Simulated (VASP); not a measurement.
# SrAs12Os4 (Im-3) in VASP: notebook

Runs on SrAs12Os4. Level: PBE. Tasks: single point, relaxation of cell and atoms.

Everything below comes from runs of VASP 6.6.1. Logs are shortened: lines on timing, memory, paths and dates and some standing lists are left out, and cuts for length are marked.

### 1 The cell of the first run

The structure is cubic, space group Im-3 (No. 204). Conventional cell: a = 8.649 Å, b = 8.649 Å, c = 8.649 Å, α = 90.00°, β = 90.00°, γ = 90.00°. Within 4.3 Å of Sr (site symmetry m-3) lie 12 As at 3.29 Å and 8 Os at 3.75 Å. As (site symmetry m) has 2 Os at 2.48 Å and 6 As at 2.59 to 3.29 Å and 1 Sr at 3.29 Å within 3.3 Å. Within 3.3 Å of Os (site symmetry -3) lie 6 As at 2.48 Å.

### 2 Single point, PBE

File INCAR:

```
PREC     = Accurate       # precision mode
ENCUT    = 520            # plane-wave cutoff, eV
EDIFF    = 1E-6           # SCF threshold, eV
ISMEAR   = 0              # smearing method
SIGMA    = 0.1            # smearing width, eV
LREAL    = Auto         
LASPH    = T              # aspherical terms in the spheres
NELM     = 100            # most SCF steps
ALGO     = Normal         # electronic algorithm
ISIF     = 2              # what is computed and relaxed
LWAVE    = F              # write WAVECAR
LCHARG   = F              # write CHGCAR
GGA      = PE             # functional
NBANDS   = 65             # bands
```

File KPOINTS:

```
Automatic mesh
0
Gamma
  6 6 6
```

File POSCAR:

```
SrAs12Os4
1.0
   -4.3245829063      4.3245829063      4.3245829063
    4.3245829063     -4.3245829063      4.3245829063
    4.3245829063      4.3245829063     -4.3245829063
Sr As Os
1 12 4
Direct
    0.0000000000      0.0000000000      0.0000000000
    0.3500363327      0.1997686784      0.8497323457
    0.6499636673      0.8002313216      0.1502676543
    0.6499636673      0.4996960131      0.8497323457
    0.3500363327      0.5003039869      0.1502676543
    0.1997686784      0.8497323457      0.3500363327
    0.8002313216      0.1502676543      0.6499636673
    0.4996960131      0.8497323457      0.6499636673
    0.5003039869      0.1502676543      0.3500363327
    0.8497323457      0.3500363327      0.1997686784
    0.1502676543      0.6499636673      0.8002313216
    0.8497323457      0.6499636673      0.4996960131
    0.1502676543      0.3500363327      0.5003039869
    0.0000000000      0.0000000000      0.5000000000
    0.5000000000      0.0000000000      0.0000000000
    0.0000000000      0.5000000000      0.0000000000
    0.5000000000      0.5000000000      0.5000000000
```

Potentials or basis: VASP PAW PBE potentials, release 64 (Sr_sv, As, Os).

Started as:

```console
> cat potpaw_PBE.64/Sr_sv/POTCAR potpaw_PBE.64/As/POTCAR potpaw_PBE.64/Os/POTCAR > POTCAR
> mpirun -np 1 vasp_std > vasp.out
```

OUTCAR:

```text
PREC = Accurate
   ENCUT = 520
   EDIFF = 1E-6
   ISMEAR = 0
   LREAL = Auto
   LASPH = T
   NELM = 100
   ISIF = 2
   GGA = PE

 ion  position               nearest neighbor table
   1  0.000  0.000  0.000-   5 3.29  13 3.29  12 3.29   4 3.29   9 3.29   8 3.29   7 3.29  10 3.29
                            11 3.29   2 3.29   3 3.29   6 3.29  17 3.75  14 3.75  14 3.75  15 3.75
   2  0.350  0.200  0.850-  14 2.48  15 2.48   4 2.59   5 2.60   1 3.29
   3  0.650  0.800  0.150-  14 2.48  15 2.48   5 2.59   4 2.60   1 3.29
   4  0.650  0.500  0.850-  17 2.48  16 2.48   2 2.59   3 2.60   1 3.29
   5  0.350  0.500  0.150-  17 2.48  16 2.48   3 2.59   2 2.60   1 3.29
   6  0.200  0.850  0.350-  14 2.48  16 2.48   8 2.59   9 2.60   1 3.29
   7  0.800  0.150  0.650-  14 2.48  16 2.48   9 2.59   8 2.60   1 3.29
   8  0.500  0.850  0.650-  17 2.48  15 2.48   6 2.59   7 2.60   1 3.29
   9  0.500  0.150  0.350-  17 2.48  15 2.48   7 2.59   6 2.60   1 3.29
  10  0.850  0.350  0.200-  15 2.48  16 2.48  12 2.59  13 2.60   1 3.29
  11  0.150  0.650  0.800-  15 2.48  16 2.48  13 2.59  12 2.60   1 3.29
  12  0.850  0.650  0.500-  17 2.48  14 2.48  10 2.59  11 2.60   1 3.29
  13  0.150  0.350  0.500-  17 2.48  14 2.48  11 2.59  10 2.60   1 3.29
  14  0.000  0.000  0.500-   2 2.48   3 2.48   6 2.48   7 2.48  12 2.48  13 2.48   1 3.75   1 3.75

  15  0.500  0.000  0.000-   2 2.48   3 2.48  10 2.48  11 2.48   8 2.48   9 2.48   1 3.75   1 3.75

  16  0.000  0.500  0.000-   6 2.48   7 2.48  10 2.48  11 2.48   4 2.48   5 2.48   1 3.75   1 3.75

  17  0.500  0.500  0.500-   4 2.48   5 2.48   8 2.48   9 2.48  12 2.48  13 2.48   1 3.75   1 3.75

  LATTYP: Found a body centered cubic cell.
 ALAT       =     8.6491658126

  Lattice vectors:

 A1 = (  -4.3245829063,   4.3245829063,   4.3245829063)
 A2 = (   4.3245829063,  -4.3245829063,   4.3245829063)
 A3 = (   4.3245829063,   4.3245829063,  -4.3245829063)

Analysis of symmetry for initial positions (statically):
=====================================================================
 Subroutine PRICEL returns:
 Original cell was already a primitive cell.

 Routine SETGRP: Setting up the symmetry group for a
 body centered cubic supercell.

 Subroutine GETGRP returns: Found 24 space group operations
 (whereof 24 operations were pure point group operations)
 out of a pool of 48 trial point group operations.

The static configuration has the point symmetry T_h .

Analysis of symmetry for dynamics (positions and initial velocities):
=====================================================================
 Subroutine PRICEL returns:
 Original cell was already a primitive cell.

 Routine SETGRP: Setting up the symmetry group for a
 body centered cubic supercell.

 Subroutine GETGRP returns: Found 24 space group operations
 (whereof 24 operations were pure point group operations)
 out of a pool of 48 trial point group operations.

The dynamic configuration has the point symmetry T_h .

 Subroutine INISYM returns: Found 24 space group operations
 (whereof 24 operations are pure point group operations),
 and found     1 'primitive' translations

----------------------------------------------------------------------------------------

                                     Primitive cell

  volume of cell :     323.5137

  direct lattice vectors                    reciprocal lattice vectors
    -4.324582906  4.324582906  4.324582906     0.000000000  0.115618086  0.115618086
     4.324582906 -4.324582906  4.324582906     0.115618086  0.000000000  0.115618086
     4.324582906  4.324582906 -4.324582906     0.115618086  0.115618086  0.000000000

  length of vectors
     7.490397315  7.490397315  7.490397315     0.163508666  0.163508666  0.163508666

  position of ions in fractional coordinates (direct lattice)
     0.000000000  0.000000000  0.000000000
     0.350036333  0.199768678  0.849732346
     0.649963667  0.800231322  0.150267654
     0.649963667  0.499696013  0.849732346
     0.350036333  0.500303987  0.150267654
     0.199768678  0.849732346  0.350036333
[... 9 lines left out ...]
     0.000000000  0.500000000  0.000000000
     0.500000000  0.500000000  0.500000000

  ion indices of the primitive-cell ions
   primitive index   ion index
                 1           1
                 2           2
                 3           3
                 4           4
                 5           5
                 6           6
[... 9 lines left out ...]
                16          16
                17          17

----------------------------------------------------------------------------------------

 KPOINTS: Automatic mesh

Automatic generation of k-mesh.
 Grid dimensions read from file:
 generate k-points for:    6    6    6

 Generating k-lattice:

  Cartesian coordinates                     Fractional coordinates (reciprocal lattice)
     0.000000000  0.019269681  0.019269681     0.166666667  0.000000000  0.000000000
     0.019269681  0.000000000  0.019269681     0.000000000  0.166666667  0.000000000
     0.019269681  0.019269681  0.000000000     0.000000000  0.000000000  0.166666667

  Length of vectors
     0.027251444  0.027251444  0.027251444

  Shift w.r.t. Gamma in fractional coordinates (k-lattice)
     0.000000000  0.000000000  0.000000000

 Subroutine IBZKPT returns following result:
 ===========================================

 Found     18 irreducible k-points:

 Following reciprocal coordinates:
            Coordinates               Weight
  0.000000  0.000000  0.000000      1.000000
  0.166667  0.000000  0.000000     12.000000
  0.333333  0.000000  0.000000     12.000000
  0.500000  0.000000  0.000000      6.000000
  0.166667  0.166667  0.000000     24.000000
  0.333333  0.166667  0.000000     24.000000
[... 10 lines left out ...]
  0.500000  0.500000  0.333333     12.000000
  0.500000  0.500000  0.500000      1.000000
   k-points           NKPTS =     18   k-points in BZ     NKDIM =     18   number of bands    NBANDS=     65
   number of dos      NEDOS =    301   number of ions     NIONS =     17
   total plane-waves  NPLWV = 175616
   dimension x,y,z NGX =    56 NGY =   56 NGZ =   56
   dimension x,y,z NGXF=   112 NGYF=  112 NGZF=  112
   ions per type =               1  12   4
   NGX,Y,Z   is equivalent  to a cutoff of  12.43, 12.43, 12.43 a.u.
   NGXF,Y,Z  is equivalent  to a cutoff of  24.86, 24.86, 24.86 a.u.
 SYSTEM =  unknown system
   PREC   = accura    normal or accurate (medium, high low for compatibility)
   ISTART =      0    job   : 0-new  1-cont  2-samecut
   ICHARG =      2    charge: 1-file 2-atom 10-const
   ISPIN  =      1    spin polarized calculation?
   LNONCOLLINEAR =      F non collinear calculations
   LSORBIT =      F    spin-orbit coupling
   LASPH  =      T    aspherical Exc in radial PAW
   ENCUT  =  520.0 eV  38.22 Ry    6.18 a.u.  13.93 13.93 13.93*2*pi/ulx,y,z
   NELM   =    100;   NELMIN=  2; NELMDL= -5     # of ELM steps
   EDIFF  = 0.1E-05   stopping-criterion for ELM
   LREAL  =      T    real-space projection
   EDIFFG = 0.1E-04   stopping-criterion for IOM
   NSW    =      0    number of steps for IOM
   IBRION =     -1    ionic relax: 0-MD 1-quasi-New 2-CG
   NFREE  =      0    steps in history (QN), initial steepest desc. (CG)
   ISIF   =      2    stress and relaxation
   ISYM   =      2    0-nonsym 1-usesym 2-fastsym
   POTIM  = 0.5000    time-step for ionic-motion
   TEBEG  =    0.0;   TEEND  =   0.0 temperature during run
   PSTRESS=    0.0 pullay stress
   NELECT =     102.0000    total number of electrons
   NUPDOWN=      -1.0000    fix difference up-down
   EMIN   =  10.00;   EMAX   =-10.00  energy-range for DOS
   EFERMI =   0.00;   METHOD = LEGACY
   ISMEAR =     0;   SIGMA  =   0.10  broadening in eV -4-tet -1-fermi 0-gaus
   EFERMI_NEDOS =   21; number of points for ismear=-14 and -15
   IALGO  =     38    algorithm
   IMIX   =      4    mixing-type and parameters
     AMIX     =   0.40;   BMIX     =  1.00
     AMIX_MAG =   1.60;   BMIX_MAG =  1.00
  volume/ion in A,a.u.               =      19.03       128.42
  Fermi-wavevector in a.u.,A,eV,Ry     =   1.114236  2.105601 16.891942  1.241523
  Thomas-Fermi vector in A             =   2.250829
   LORBIT       =      0    0 simple, 1 ext, 2 COOP (PROOUT), +10 PAW based schemes
   GGA     = PE    functional components
   LHFCALC =     F    Hartree Fock is set to
   AEXX    =    0.0000 exact exchange contribution
   IVDW    =     0    specifies the selected vdW correction
   LEPSILON=     F    determine dielectric tensor
   LRPA    =     F    only Hartree local field effects (RPA)
 non-spin polarized calculation
 Gauss-broadening in eV      SIGMA  =   0.10
  energy-cutoff  :      520.00
  volume of cell :      323.51
 maximum number of plane-waves:      8758
   NGX = 27   NGY = 27   NGZ = 27

 number of electron     101.9999992 magnetization

 Free energy of the ion-electron system (eV)
  ---------------------------------------------------
  ext. energy  EPLUGINS =         0.00000000
  ---------------------------------------------------
  free energy    TOTEN  =      -107.60986389 eV

  energy without entropy =     -107.53828387  energy(sigma->0) =     -107.57407388

 E-fermi :   5.5220     XC(G=0): -10.9289

 val. band max:        5.5175885459   @ k =  -0.3333   0.5000   0.1667
 cond. band min:       5.5478025261   @ k =   0.5000   0.0000  -0.3333
 fundamental gap:      0.0302139803
 Fermi energy:         5.5220248613

 k-point     1 :       0.0000    0.0000    0.0000
  band No.  band energies     occupation
      1     -29.4709      2.00000
      2     -11.5680      2.00000
      3     -11.5680      2.00000
      4     -11.5680      2.00000
      5      -8.1274      2.00000
      6      -6.4069      2.00000
[... 55 lines left out ...]
     62       8.9939      0.00000
     63       8.9939      0.00000

 k-point     2 :       0.1667    0.0000    0.0000
  band No.  band energies     occupation
      1     -29.4708      2.00000
      2     -11.5703      2.00000
      3     -11.5688      2.00000
      4     -11.5683      2.00000
      5      -8.0274      2.00000
      6      -6.4941      2.00000
[... 1055 lines left out ...]
      6      -6.9877      2.00000
[... 55 lines left out ...]
     62       9.4808      0.00000
     63       9.4808      0.00000
 [bands above 63 left out]

------------------------ aborting loop because EDIFF is reached ----------------------------------------

  FORCE on cell =-STRESS in cart. coord.  units (eV):
  Direction    XX          YY          ZZ          XY          YZ          ZX
  --------------------------------------------------------------------------------------
  -------------------------------------------------------------------------------------
  Total        0.5088405      0.5088405      0.5088405      0.0000000     -0.0000000      0.0000000
  in kB        2.5199945      2.5199945      2.5199945      0.0000000     -0.0000000      0.0000000
  external PRESSURE =       2.5199945 kB  Pullay stress =       0.0000000 kB

 VOLUME and BASIS-vectors are now :
 -----------------------------------------------------------------------------
  energy-cutoff  :      520.00
  volume of cell :      323.51
      direct lattice vectors                 reciprocal lattice vectors
    -4.324582906  4.324582906  4.324582906     0.000000000  0.115618086  0.115618086
     4.324582906 -4.324582906  4.324582906     0.115618086  0.000000000  0.115618086
     4.324582906  4.324582906 -4.324582906     0.115618086  0.115618086  0.000000000

 POSITION                                       TOTAL-FORCE (eV/Angst)
 -----------------------------------------------------------------------------------
      0.00000      0.00000      0.00000         0.000000     -0.000000     -0.000000
      3.02489      4.32458     -1.29706        -0.015342     -0.000000      0.009676
      1.29969     -0.00000      5.62164         0.015342     -0.000000     -0.009676
      3.02489      4.32458      1.29706        -0.015342      0.000000     -0.009676
      1.29969      0.00000      3.02752         0.015342     -0.000000      0.009676
      4.32458     -1.29706      3.02489         0.000000      0.009676     -0.015342
[... 9 lines left out ...]
      2.16229     -2.16229      2.16229        -0.000000     -0.000000      0.000000
      2.16229      2.16229      2.16229        -0.000000     -0.000000      0.000000
 -----------------------------------------------------------------------------------
    total drift:                                0.000000      0.000000     -0.000000

  FREE ENERGIE OF THE ION-ELECTRON SYSTEM (eV)
  ---------------------------------------------------
  free  energy   TOTEN  =      -107.6098638912 eV

  energy  without entropy=     -107.5382838719  energy(sigma->0) =     -107.57407388
```

Wall time 13 min (1 thread of Intel Xeon Platinum 8259CL at 2.50GHz (Skylake/Cascade Lake), shared host); peak memory 0.56 GiB.

Results:

| Quantity | Value |
| --- | --- |
| Free energy | -107.6099 eV |
| Pressure | 0.3 GPa |
| Largest force | 0.018 eV/Å |
| Band gap on the k mesh | zero (bands 51 and 52 overlap by 0.97 eV) |

Forces on the atoms (eV/Å):
```
Sr   0.000  0.000  0.000
As  -0.015  0.000  0.010
As   0.015  0.000 -0.010
As  -0.015  0.000 -0.010
As   0.015  0.000  0.010
As   0.000  0.010 -0.015
As   0.000 -0.010  0.015
As   0.000 -0.010 -0.015
As   0.000  0.010  0.015
As   0.010 -0.015  0.000
As  -0.010  0.015  0.000
As  -0.010 -0.015  0.000
As   0.010  0.015  0.000
Os   0.000  0.000  0.000
Os   0.000  0.000  0.000
Os   0.000  0.000  0.000
Os   0.000  0.000  0.000
```

Caveat: spin-orbit coupling is left out, which moves the levels of the heavy elements.

### 3 Relaxation of cell and atoms, PBE

This run uses another cell than the first one, of 18.45 Å³/atom.

File INCAR:

```
SYSTEM = SrAs12Os4
  ALGO = Normal
  EDIFF = 1E-6
  EDIFFG = -0.005
  ENCUT = 600
  GGA = PE
  IBRION = 2
  ISIF = 3
  ISMEAR = 0
  LASPH = .True.
  LCHARG = .False.
  LREAL = Auto
  LWAVE = .False.
  NELM = 100
  NSW = 100
  PREC = Accurate
  SIGMA = 0.1
```

File KPOINTS:

```
k-points
0
Gamma
  6 6 6
  0 0 0
```

File POSCAR:

```
SrAs12Os4
1.0
   -4.2805000000      4.2805000000      4.2805000000
    4.2805000000     -4.2805000000      4.2805000000
    4.2805000000      4.2805000000     -4.2805000000
Sr As Os
1 12 4
Direct
    0.0000000000      0.0000000000      0.0000000000
    0.3490645900      0.1994167500      0.8503521600
    0.6509354100      0.8005832500      0.1496478400
    0.6509354100      0.5012875700      0.8503521600
    0.3490645900      0.4987124300      0.1496478400
    0.1994167500      0.8503521600      0.3490645900
    0.8005832500      0.1496478400      0.6509354100
    0.5012875700      0.8503521600      0.6509354100
    0.4987124300      0.1496478400      0.3490645900
    0.8503521600      0.3490645900      0.1994167500
    0.1496478400      0.6509354100      0.8005832500
    0.8503521600      0.6509354100      0.5012875700
    0.1496478400      0.3490645900      0.4987124300
    0.0000000000      0.0000000000      0.5000000000
    0.5000000000      0.0000000000      0.0000000000
    0.0000000000      0.5000000000      0.0000000000
    0.5000000000      0.5000000000      0.5000000000
```

Potentials or basis: VASP PAW PBE potentials, release 64 (Sr_sv, As, Os).

Started as:

```console
> cat potpaw_PBE.64/Sr_sv/POTCAR potpaw_PBE.64/As/POTCAR potpaw_PBE.64/Os/POTCAR > POTCAR
> mpirun -np 1 vasp_std > vasp.out
```

Run time: 80 min. Hardware: 1 thread of Intel Xeon Platinum 8259CL at 2.50GHz (Skylake/Cascade Lake), shared host; peak memory 0.7 GiB.

The run converged. Its results:

```yaml
Free_energy: -107.6164 eV
Relaxed_volume: 19.07 Å³/atom
Relaxed_cell: a = 7.496 Å, b = 7.496 Å, c = 7.496 Å, α = 109.47°, β = 109.47°, γ = 109.47°
Space_group_after_relaxing_to_0.1_Å: Im-3 (No. 204)
Energy_gained_by_relaxing: 9.5 meV/atom
Ionic_steps: 9
Pressure_after_relaxing: 0.0 GPa
Band_gap_on_the_k_mesh: zero (bands 51 and 52 overlap by 0.97 eV)
```

The path:
| step | energy change (eV) | largest force (eV/Å) | pressure (GPa) | volume (Å³) |
| --- | --- | --- | --- | --- |
| 1 | 0.0000 | 0.1829 | 4.83 | 313.72 |
| 2 | 0.1269 | 0.2018 | -5.56 | 339.67 |
| 3 | -0.1579 | 0.0734 | -0.04 | 324.40 |
| 4 | -0.1579 | 0.0735 | 0.03 | 324.19 |
| 5 | -0.1601 | 0.0476 | 0.04 | 324.18 |
| 6 | -0.1617 | 0.0171 | 0.06 | 324.18 |
| 7 | -0.1617 | 0.0012 | -0.12 | 324.56 |
| 8 | -0.1617 | 0.0088 | -0.04 | 324.37 |
| 9 | -0.1618 | 0.0015 | 0.00 | 324.24 |

Final structure:
```cif
data_structure
_symmetry_space_group_name_H-M 'P 1'
_symmetry_Int_Tables_number 1
_cell_length_a 7.4960
_cell_length_b 7.4960
_cell_length_c 7.4960
_cell_angle_alpha 109.471
_cell_angle_beta 109.471
_cell_angle_gamma 109.471
_cell_volume 324.24
loop_
_atom_site_label
_atom_site_type_symbol
_atom_site_fract_x
_atom_site_fract_y
_atom_site_fract_z
_atom_site_occupancy
Sr1 Sr 0.00000 0.00000 0.00000 1
As1 As 0.35010 0.19965 0.84955 1
As2 As 0.64990 0.80035 0.15045 1
As3 As 0.64990 0.49944 0.84955 1
As4 As 0.35010 0.50056 0.15045 1
As5 As 0.19965 0.84955 0.35010 1
As6 As 0.80035 0.15045 0.64990 1
As7 As 0.49944 0.84955 0.64990 1
As8 As 0.50056 0.15045 0.35010 1
As9 As 0.84955 0.35010 0.19965 1
As10 As 0.15045 0.64990 0.80035 1
As11 As 0.84955 0.64990 0.49944 1
As12 As 0.15045 0.35010 0.50056 1
Os1 Os 0.00000 0.00000 0.50000 1
Os2 Os 0.50000 0.00000 0.00000 1
Os3 Os 0.00000 0.50000 0.00000 1
Os4 Os 0.50000 0.50000 0.50000 1
```

Levels at points of the mesh, in eV from the Fermi level:
```
           k point  band 49  band 50  band 51  band 52  band 53  band 54
(0.00, 0.00, 0.00)    -0.02    -0.02     0.54     1.12     1.70     1.70
(0.50, 0.00, 0.00)    -0.17    -0.16    -0.06     0.14     1.36     1.92
(0.50, 0.50, 0.50)    -0.76    -0.43    -0.43    -0.43     2.46     2.46
```

Caveat: spin-orbit coupling is left out, which moves the levels of the heavy elements.

The gap in the log of VASP goes by the Fermi energy; the results here count the filled bands.